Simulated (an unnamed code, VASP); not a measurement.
## Two plane-wave programs on Al5In2Ga4BP12

```
B Al P Ga In
1.0
    -5.50655   -5.49519   -0.00225
    -0.00134    5.49880    5.49959
    -5.52024    5.50666   -5.50612
B Al P Ga In
1 5 12 4 2
Direct
  0.67016 0.33492 0.34145
  0.00129 0.00026 0.99034
  0.83310 0.17053 0.65870
  0.33880 0.16940 0.65126
  0.83261 0.66121 0.65875
  0.67273 0.83601 0.34061
  0.32289 0.16159 0.89787
  0.84685 0.17550 0.90664
  0.67074 0.33485 0.55527
  0.16597 0.33320 0.58062
  0.52165 0.48459 0.27495
  0.96679 0.48319 0.25986
  0.31721 0.65851 0.92071
  0.84740 0.67047 0.90669
  0.66671 0.83290 0.58903
  0.16560 0.83253 0.58074
  0.52159 0.03626 0.27498
  0.00044 0.00017 0.24284
  0.16561 0.33190 0.33305
  0.99067 0.49466 0.00746
  0.32913 0.66473 0.66903
  0.16551 0.83432 0.33321
  0.50408 0.00768 0.00932
  0.50468 0.49666 0.00922
```

Alike in both runs: task single point; functional PBE; k mesh 4 × 4 × 3; occupations gaussian, width 0.02 eV; no spin polarisation.

|  | VASP | unnamed code |
| --- | --- | --- |
| version | VASP 6.6.1 | unnamed code |
| potentials or method | VASP PAW PBE potentials, release 64 (B, Al, P, Ga_d, In_d) | scalar-relativistic, plane waves, PAW |
| plane-wave cutoff (eV) | 520 | 420 |
| valence electrons in the cell | 156 | 156 |

The unnamed code gave:

* gap on the k mesh at the Fermi level (eV): 1.06
* least direct gap on the mesh (eV): 1.10
* pressure (GPa): 0.0
* traceless stress, the component that is largest in VASP (GPa): 0.07
* rms of the force components (eV/Å): 0.010

**Question.** What did VASP give for the same quantities?

**Answer.** gap on the k mesh at the Fermi level (eV): 1.05; least direct gap on the mesh (eV): 1.09; pressure (GPa): -0.1; traceless stress, the component that is largest in VASP (GPa): 0.07; rms of the force components (eV/Å): 0.011.

Atom by atom the forces differ by 0.004 eV/Å (rms over components).

Cost of the runs:

|  | VASP | unnamed code |
| --- | --- | --- |
| wall time | not given | 105 s |
| run on | 4 cores (one MPI rank each) | 4 threads |
| processor | virtual AMD Turin | Arm Neoverse N1 |
| launch command | `mpirun -np 4 vasp_std > vasp.out` | `dft run input.yaml --threads 4 --pin off --max-ram 9216MiB --backend cpu --events-out ev --progress --plain --runs-dir out` |

Each run was timed once on a shared host, so it is rough. A run may also have computed things that aren't shown. The unnamed code was a development build. These times show the scale of the cost.
